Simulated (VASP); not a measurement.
Here is a VASP 6.6.1 calculation.

File INCAR:

```
PREC = Accurate
ENCUT = 520
EDIFF = 1E-6
ISMEAR = 0
SIGMA = 0.05
LREAL = False
LASPH = True
NELM = 60
ALGO = Normal
ISIF = 2
LWAVE = False
LCHARG = False
GGA = PE
NBANDS = 36
```

File KPOINTS:

```
regular mesh
0
Gamma
  5 7 3
```

File POSCAR:

```
AlN
1.0
    4.4031742006      0.0000000000      0.0000000000
    0.0000000000      2.2015871003     -2.2015871003
    0.0000000000      7.3118680821      7.3118680821
Al N
6 6
Direct
    0.0000000000      0.0000000000      0.2258082650
    0.5000000000      0.5000000000      0.3763571450
    0.0000000000      0.0000000000      0.5269060250
    0.5000000000      0.5000000000      0.6774549049
    0.0000000000      0.0000000000      0.8280037849
    0.5000000000      0.5000000000      0.0752593851
    0.7500000000      0.0000000000      0.3763571450
    0.2500000000      0.5000000000      0.5269060250
    0.7500000000      0.0000000000      0.6774549049
    0.2500000000      0.5000000000      0.8280037849
    0.7500000000      0.0000000000      0.0752593851
    0.2500000000      0.5000000000      0.2258082650
```

Potentials or basis: VASP PAW PBE potentials, release 64 (Al, N).

Command:

```sh
$ cat potpaw_PBE.64/Al/POTCAR potpaw_PBE.64/N/POTCAR > POTCAR
$ mpirun -np 1 vasp_std > vasp.out
```

(1) Estimate the largest force.

(2) Estimate the band gap on the k mesh.

Answers

(1) 1.533 eV/Å.

(2) 2.50 eV (least direct gap 2.51 eV).

Caveat: the cell differs from its parent crystal (the distance across one plane changed); the cell stands under tension; forces of over 1 eV/Å act on the atoms, so gaps and moduli don't describe the material at rest.

The PBE single point behind this (12 atoms in its input) took 1.7 min of wall time on one MPI rank of Intel Xeon Platinum 8259CL (Skylake/Cascade Lake). The host was shared with other jobs.
